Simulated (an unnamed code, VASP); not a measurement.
**MgO in VASP and in the unnamed code**

POSCAR

```
MgO
1.0
    0.0000000000      2.1021086852      2.1021086852
    2.1021086852      0.0000000000      2.1021086852
    2.1021086852      2.1021086852      0.0000000000
Mg O
1 1
Direct
    0.0356784597     -0.0356784597      0.0356784597
    0.5000000000      0.5000000000      0.5000000000
```

INCAR.step1

```
SYSTEM = MgO
PREC = Accurate
ENCUT = 920
ISMEAR = 0
SIGMA = 0.05
LREAL = .FALSE.
LASPH = .TRUE.
NELM = 120
NBANDS = 15
GGA = PE
ALGO = Normal
EDIFF = 1E-5
LWAVE = .TRUE.
LCHARG = .FALSE.
GGA_COMPAT = .FALSE.
```

File INCAR.step2:

```
SYSTEM = MgO
PREC = Accurate
ENCUT = 920
EDIFF = 1E-6
ISMEAR = 0
SIGMA = 0.05
LREAL = .FALSE.
LASPH = .TRUE.
NELM = 120
ALGO = Normal
ISIF = 2
LWAVE = .FALSE.
LCHARG = .FALSE.
METAGGA = R2SCAN
LMIXTAU = .TRUE.
NBANDS = 15
ISTART = 1
GGA_COMPAT = .FALSE.
```

The input KPOINTS:

```
regular mesh
0
G
  10 10 10
  0 0 0
```

Input for the unnamed code:

```yaml
crystal:
  lattice:
    - [0.0, 2.1021086852, 2.1021086852]
    - [2.1021086852, 0.0, 2.1021086852]
    - [2.1021086852, 2.1021086852, 0.0]
  atoms:
    - { symbol: Mg, position: [0.0356784597, -0.0356784597, 0.0356784597] }
    - { symbol: O, position: [0.5, 0.5, 0.5] }
basis:
  ecutwfc: 500
kpoints:
  mp_grid: { grid: [10, 10, 10] }
hamiltonian:
  xc: r2scan
scf:
  occupations: { method: gaussian, width: 0.05 }
output:
  forces: true
  stress: true
  eigenvalues: true
```

Change from the starting cell: all Mg atoms moved +0.150 Å, as atom 1 along Cartesian [0 1 0].

Alike in both runs: task single point; functional r2SCAN; k mesh 10 × 10 × 10; occupations gaussian, width 0.05 eV; no spin polarisation.

|  | VASP | unnamed code |
| --- | --- | --- |
| version | VASP 6.6.1 | unnamed code |
| potentials or method | VASP PAW PBE potentials, release 64 (Mg_sv, O) | scalar-relativistic, plane waves, PAW |
| plane-wave cutoff (eV) | 920 | 500 |
| valence electrons in the cell | 16 | 16 |

|  | VASP | unnamed code | unnamed code less VASP |
| --- | --- | --- | --- |
| gap on the k mesh at the Fermi level (eV) | 5.69 | 5.68 | -0.016 |
| least direct gap on the mesh (eV) | 5.69 | 5.68 | -0.016 |
| pressure (GPa) | 2.8 | 2.3 | -0.52 |
| traceless stress, the component that is largest in VASP (GPa) | 5.81 | 5.70 | -0.108 |
| rms of the force components (eV/Å) | 0.574 | 0.567 | -0.0071 |

VASP's potentials were made for PBE, not for r2SCAN. Atom by atom the forces differ by 0.007 eV/Å (rms over components).

Cost of the runs:

- unnamed code: 5.5 s of wall time on 1 thread of an Arm Neoverse V1, started by `dft run input.yaml --threads 1 --pin off --max-ram 2560MiB --backend cpu --events-out ev --progress --plain --runs-dir out`.

Each run was timed once on a host shared with other jobs, which can slow it. A run may also have computed things that aren't shown. The unnamed code was a development build. These times show the scale of the cost.
